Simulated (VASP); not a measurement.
## ZnCdO: relaxation of cell and atoms with PBE

Crystal: ZnCdO.

```
Zn Cd O
1.0
     3.51190    0.00000    0.00000
     0.00000    3.51190    0.00000
     0.00000    0.00000   10.34024
Zn Cd O
2 2 2
Direct
  0.50000 0.50000 0.00000
  0.50000 0.50000 0.50000
  0.00000 0.00000 0.25000
  0.00000 0.00000 0.75000
  0.00000 0.50000 0.00000
  0.50000 0.00000 0.50000
```

The cell was generated, and may not be a known phase.

```
Program                : VASP 6.6.1
Task                   : relaxation of cell and atoms
Functional             : PBE
Potentials or basis    : VASP PAW PBE potentials, release 64 (Zn, Cd, O)
Cutoff                 : 600 eV
k mesh                 : 10 × 10 × 4
Occupations            : gaussian, width 0.1 eV
Spin                   : no spin polarisation
Dipole correction      : no
Further INCAR settings : ALGO = Normal; EDIFF = 1e-06; IBRION = 2; EDIFFG = -0.01; NSW = 100; ISIF = 3
```

| Item | Value |
| --- | --- |
| Relaxed volume | 21.48 Å³/atom |
| Relaxed cell | a = 3.528 Å, b = 3.528 Å, c = 10.355 Å, α = 90.00°, β = 90.00°, γ = 90.00° |
| Space group after relaxing (to 0.1 Å) | P4_2/mmc (No. 131) |
| Energy gained by relaxing | 0.5 meV/atom |
| Ionic steps | 3 |
| Pressure after relaxing | 0.0 GPa |
| Band gap on the k mesh | zero (bands 30 and 31 overlap by 1.88 eV) |

Stress tensor (GPa, compression positive):
```
-0.03  0.00  0.00
 0.00 -0.03  0.00
 0.00  0.00  0.07
```

Step by step:
| step | energy change (eV) | largest force (eV/Å) | pressure (GPa) | volume (Å³) |
| --- | --- | --- | --- | --- |
| 1 | 0.0000 | 0.0000 | 0.60 | 127.53 |
| 2 | -0.0029 | 0.0000 | -0.05 | 129.01 |
| 3 | -0.0030 | 0.0000 | 0.00 | 128.86 |

Final structure:
```cif
data_structure
_symmetry_space_group_name_H-M 'P 1'
_symmetry_Int_Tables_number 1
_cell_length_a 3.5276
_cell_length_b 3.5276
_cell_length_c 10.3553
_cell_angle_alpha 90.000
_cell_angle_beta 90.000
_cell_angle_gamma 90.000
_cell_volume 128.86
loop_
_atom_site_label
_atom_site_type_symbol
_atom_site_fract_x
_atom_site_fract_y
_atom_site_fract_z
_atom_site_occupancy
Zn1 Zn 0.50000 0.50000 0.00000 1
Zn2 Zn 0.50000 0.50000 0.50000 1
Cd1 Cd 0.00000 0.00000 0.25000 1
Cd2 Cd 0.00000 0.00000 0.75000 1
O1 O 0.00000 0.50000 0.00000 1
O2 O 0.50000 0.00000 0.50000 1
```

Levels at points of the mesh, in eV from the Fermi level:
```csv
k point,band 27,band 28,band 29,band 30,band 31,band 32,band 33,band 34
"(0.00, 0.00, 0.00)",-4.16,-3.00,-3.00,-1.59,-1.11,1.54,2.73,6.25
"(0.50, 0.00, 0.00)",-2.97,-1.88,-1.22,-0.82,-0.12,-0.12,2.74,2.75
"(0.50, 0.50, 0.00)",-2.34,-2.34,0.61,0.61,0.89,1.50,2.51,2.51
"(0.00, 0.00, 0.50)",-3.00,-3.00,-2.84,-2.84,0.23,0.23,4.38,4.38
"(0.50, 0.00, 0.50)",-2.87,-1.88,-1.65,-0.75,-0.43,0.73,2.30,3.36
"(0.50, 0.50, 0.50)",-2.35,-2.35,0.77,0.77,1.18,1.18,2.08,2.08
```

Wall time 9.6 min on 1 thread of Intel Xeon 8259CL, with other jobs on the host, peak memory 0.48 GiB.
